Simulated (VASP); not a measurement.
# NaI (Fm-3m) in VASP: single point with r2SCAN

Aim: the single point of NaI with r2SCAN.

Everything below comes from runs of VASP 6.6.1. Logs are shortened: lines on timing, memory, paths and dates and some standing lists are left out, and cuts for length are marked.

### Step 1. The cell of the first run

It takes space group Fm-3m (No. 225, cubic). Conventional cell: a = 6.450 Å, b = 6.450 Å, c = 6.450 Å, α = 90.00°, β = 90.00°, γ = 90.00°. Within 4.2 Å of Na (site symmetry m-3m) lie 6 I at 3.22 Å. Within 4.2 Å of I (site symmetry m-3m) lie 6 Na at 3.22 Å.

### Step 2. Single point, r2SCAN

POSCAR reads:

```
NaI
1.0
    0.0000000000      3.2248492099      3.2248492099
    3.2248492099      0.0000000000      3.2248492099
    3.2248492099      3.2248492099      0.0000000000
Na I
1 1
Direct
    0.0000000000      0.0000000000      0.0000000000
    0.5000000000      0.5000000000      0.5000000000
```

INCAR.step1 reads:

```
SYSTEM = NaI
PREC = Accurate ; ENCUT = 550
ISMEAR = 0 ; SIGMA = 0.02
LREAL = .FALSE. ; LASPH = .TRUE.
NELM = 120 ; NBANDS = 14
GGA = PE ; ALGO = Normal
EDIFF = 1E-5 ; LWAVE = .TRUE.
LCHARG = .FALSE. ; GGA_COMPAT = .FALSE.
```

INCAR.step2 reads:

```
SYSTEM = NaI
PREC = Accurate ; ENCUT = 550
EDIFF = 1E-6 ; ISMEAR = 0
SIGMA = 0.02 ; LREAL = .FALSE.
LASPH = .TRUE. ; NELM = 120
ALGO = Normal ; ISIF = 2
LWAVE = .FALSE. ; LCHARG = .FALSE.
METAGGA = R2SCAN ; LMIXTAU = .TRUE.
NBANDS = 14 ; ISTART = 1
GGA_COMPAT = .FALSE.
```

KPOINTS reads:

```
Automatic mesh
0
G
  6 6 6
  0 0 0
```

Potentials or basis: VASP PAW PBE potentials, release 64 (Na_pv, I).

Run with:

```console
> cat potpaw_PBE.64/Na_pv/POTCAR potpaw_PBE.64/I/POTCAR > POTCAR
> cp INCAR.step1 INCAR
> mpirun -np 1 vasp_std > vasp.out
> cp INCAR.step2 INCAR
> mpirun -np 1 vasp_std > vasp.out
```

OUTCAR:

```text
SYSTEM = NaI
   PREC = Accurate
   ENCUT = 550
   EDIFF = 1E-6
   ISMEAR = 0
   LREAL = .FALSE.
   LASPH = .TRUE.
   NELM = 120
   ISIF = 2
   METAGGA = R2SCAN
   ISTART = 1

 ion  position               nearest neighbor table
   1  0.000  0.000  0.000-
   2  0.500  0.500  0.500-

  LATTYP: Found a face centered cubic cell.
 ALAT       =     6.4496984198

  Lattice vectors:

 A1 = (   0.0000000000,   3.2248492099,   3.2248492099)
 A2 = (   3.2248492099,   0.0000000000,   3.2248492099)
 A3 = (   3.2248492099,   3.2248492099,   0.0000000000)

Analysis of symmetry for initial positions (statically):
=====================================================================
 Subroutine PRICEL returns:
 Original cell was already a primitive cell.

 Routine SETGRP: Setting up the symmetry group for a
 face centered cubic supercell.

 Subroutine GETGRP returns: Found 48 space group operations
 (whereof 48 operations were pure point group operations)
 out of a pool of 48 trial point group operations.

The static configuration has the point symmetry O_h .

Analysis of symmetry for dynamics (positions and initial velocities):
=====================================================================
 Subroutine PRICEL returns:
 Original cell was already a primitive cell.

 Routine SETGRP: Setting up the symmetry group for a
 face centered cubic supercell.

 Subroutine GETGRP returns: Found 48 space group operations
 (whereof 48 operations were pure point group operations)
 out of a pool of 48 trial point group operations.

The dynamic configuration has the point symmetry O_h .

 Subroutine INISYM returns: Found 48 space group operations
 (whereof 48 operations are pure point group operations),
 and found     1 'primitive' translations

----------------------------------------------------------------------------------------

                                     Primitive cell

  volume of cell :      67.0746

  direct lattice vectors                    reciprocal lattice vectors
     0.000000000  3.224849210  3.224849210    -0.155046009  0.155046009  0.155046009
     3.224849210  0.000000000  3.224849210     0.155046009 -0.155046009  0.155046009
     3.224849210  3.224849210  0.000000000     0.155046009  0.155046009 -0.155046009

  length of vectors
     4.560625489  4.560625489  4.560625489     0.268547565  0.268547565  0.268547565

  position of ions in fractional coordinates (direct lattice)
[... 78 lines left out ...]
   POTIM  = 0.5000    time-step for ionic-motion
   TEBEG  =    0.0;   TEEND  =   0.0 temperature during run
   PSTRESS=    0.0 pullay stress
   NELECT =      14.0000    total number of electrons
   NUPDOWN=      -1.0000    fix difference up-down
   EMIN   =  10.00;   EMAX   =-10.00  energy-range for DOS
   EFERMI =   0.00;   METHOD = LEGACY
   ISMEAR =     0;   SIGMA  =   0.02  broadening in eV -4-tet -1-fermi 0-gaus
   EFERMI_NEDOS =   21; number of points for ismear=-14 and -15
   IALGO  =     38    algorithm
   IMIX   =      4    mixing-type and parameters
     AMIX     =   0.40;   BMIX     =  1.00
     AMIX_MAG =   1.60;   BMIX_MAG =  1.00
  volume/ion in A,a.u.               =      33.54       226.32
  Fermi-wavevector in a.u.,A,eV,Ry     =   0.971102  1.835116 12.830821  0.943039
  Thomas-Fermi vector in A             =   2.101291
   LORBIT       =      0    0 simple, 1 ext, 2 COOP (PROOUT), +10 PAW based schemes
   METAGGA = R2SCAN    functional components
   LHFCALC =     F    Hartree Fock is set to
   AEXX    =    0.0000 exact exchange contribution
   IVDW    =     0    specifies the selected vdW correction
   LEPSILON=     F    determine dielectric tensor
   LRPA    =     F    only Hartree local field effects (RPA)
 non-spin polarized calculation
 Gauss-broadening in eV      SIGMA  =   0.02
  energy-cutoff  :      550.00
  volume of cell :       67.07
 maximum number of plane-waves:      1989
   NGX = 17   NGY = 17   NGZ = 17

 number of electron      13.9999995 magnetization

 Free energy of the ion-electron system (eV)
  ---------------------------------------------------
  ext. energy  EPLUGINS =         0.00000000
  ---------------------------------------------------
  free energy    TOTEN  =       -31.08676491 eV

  energy without entropy =      -31.08676491  energy(sigma->0) =      -31.08676491

 E-fermi :   0.6844     XC(G=0):  -8.1146

 val. band max:        0.5553174671   @ k =   0.0000   0.0000   0.0000
 cond. band min:       5.0272122627   @ k =   0.0000   0.0000   0.0000
 fundamental gap:      4.4718947955
 Fermi energy:         0.6844409921

 k-point     1 :       0.0000    0.0000    0.0000
  band No.  band energies     occupation
      1     -22.6849      2.00000
      2     -22.6849      2.00000
      3     -22.6849      2.00000
      4     -10.8188      2.00000
      5       0.5553      2.00000
      6       0.5553      2.00000
      7       0.5553      2.00000
      8       5.0272      0.00000
      9       9.0297      0.00000
     10       9.0297      0.00000
     11       9.0297      0.00000
     12      10.8989      0.00000
     13      10.8989      0.00000
     14      11.6825      0.00000
[... 241 lines left out ...]
      1     -22.6882      2.00000
      2     -22.6871      2.00000
      3     -22.6867      2.00000
      4     -10.3817      2.00000
      5      -1.1723      2.00000
      6      -0.5888      2.00000
      7      -0.3491      2.00000
      8       6.6658      0.00000
      9       7.5637      0.00000
     10       9.8202      0.00000
     11       9.9764      0.00000
     12      13.2115      0.00000
     13      13.9746      0.00000
     14      14.0201      0.00000

------------------------ aborting loop because EDIFF is reached ----------------------------------------

  FORCE on cell =-STRESS in cart. coord.  units (eV):
  Direction    XX          YY          ZZ          XY          YZ          ZX
  --------------------------------------------------------------------------------------
  -------------------------------------------------------------------------------------
  Total        0.0027513      0.0027513      0.0027513      0.0000000      0.0000000      0.0000000
  in kB        0.0657186      0.0657186      0.0657186      0.0000000      0.0000000      0.0000000
  external PRESSURE =       0.0657186 kB  Pullay stress =       0.0000000 kB

 VOLUME and BASIS-vectors are now :
 -----------------------------------------------------------------------------
  energy-cutoff  :      550.00
  volume of cell :       67.07
      direct lattice vectors                 reciprocal lattice vectors
     0.000000000  3.224849210  3.224849210    -0.155046009  0.155046009  0.155046009
     3.224849210  0.000000000  3.224849210     0.155046009 -0.155046009  0.155046009
     3.224849210  3.224849210  0.000000000     0.155046009  0.155046009 -0.155046009

 POSITION                                       TOTAL-FORCE (eV/Angst)
 -----------------------------------------------------------------------------------
      0.00000      0.00000      0.00000         0.000000      0.000000      0.000000
      3.22485      3.22485      3.22485        -0.000000     -0.000000     -0.000000
 -----------------------------------------------------------------------------------
    total drift:                                0.000000      0.000000      0.000000

  FREE ENERGIE OF THE ION-ELECTRON SYSTEM (eV)
  ---------------------------------------------------
  free  energy   TOTEN  =       -31.0867649061 eV

  energy  without entropy=      -31.0867649061  energy(sigma->0) =      -31.08676491
```

OUTCAR.step1:

```text
SYSTEM = NaI
   PREC = Accurate
   ENCUT = 550
   ISMEAR = 0
   LREAL = .FALSE.
   LASPH = .TRUE.
[... 482 lines left out ...]
      0.00000      0.00000      0.00000         0.000000      0.000000      0.000000
      3.22485      3.22485      3.22485         0.000000     -0.000000     -0.000000
 -----------------------------------------------------------------------------------
    total drift:                                0.000000      0.000000      0.000000

  FREE ENERGIE OF THE ION-ELECTRON SYSTEM (eV)
  ---------------------------------------------------
  free  energy   TOTEN  =        -5.3825596876 eV

  energy  without entropy=       -5.3825596876  energy(sigma->0) =       -5.38255969
```

OSZICAR.step1:

```text
N       E                     dE             d eps       ncg     rms          rms(c)
DAV:   1     0.866175510341E+02    0.86618E+02   -0.68994E+03   448   0.939E+02
DAV:   2     0.118794336291E+01   -0.85430E+02   -0.79308E+02   466   0.233E+02
DAV:   3    -0.528299954931E+01   -0.64709E+01   -0.64253E+01   550   0.615E+01
DAV:   4    -0.544449216744E+01   -0.16149E+00   -0.16143E+00   558   0.101E+01
DAV:   5    -0.544869936777E+01   -0.42072E-02   -0.42071E-02   576   0.160E+00    0.164E+00
DAV:   6    -0.538895921363E+01    0.59740E-01   -0.69691E-02   526   0.155E+00    0.110E+00
DAV:   7    -0.538055467163E+01    0.84045E-02   -0.64393E-02   562   0.131E+00    0.610E-01
DAV:   8    -0.538257888233E+01   -0.20242E-02   -0.52488E-03   514   0.573E-01    0.174E-01
DAV:   9    -0.538254570103E+01    0.33181E-04   -0.20114E-04   556   0.124E-01    0.391E-02
DAV:  10    -0.538255886121E+01   -0.13160E-04   -0.34885E-05   532   0.605E-02    0.106E-02
DAV:  11    -0.538255968762E+01   -0.82641E-06   -0.39738E-06   484   0.204E-02
   1 F= -.53825597E+01 E0= -.53825597E+01  d E =-.820982E-20
```

It used 73 s of CPU time on 1 thread of Intel(R) Xeon(R) Processor (Emerald Rapids) (shared host).

What came out:

| Property | Result |
| --- | --- |
| Free energy | -31.0868 eV |
| Pressure | 0.0 GPa |
| Band gap on the k mesh | 4.47 eV |

Levels at points of the mesh, in eV from the valence-band top:
| k point | band 4 | band 5 | band 6 | band 7 | band 8 | band 9 | band 10 | band 11 |
| --- | --- | --- | --- | --- | --- | --- | --- | --- |
| (0.00, 0.00, 0.00) | -11.37 | 0.00 | 0.00 | 0.00 | 4.47 | 8.47 | 8.47 | 8.47 |
| (0.50, 0.00, 0.00) | -11.03 | -2.22 | -0.30 | -0.30 | 5.70 | 8.08 | 8.08 | 9.86 |
| (0.50, 0.50, 0.00) | -10.94 | -1.97 | -0.77 | -0.77 | 5.24 | 6.00 | 10.80 | 12.21 |

Caveat: the PAW data sets were made with another functional, which shifts forces and pressure a little; spin-orbit coupling is left out, which moves the levels of the heavy elements.
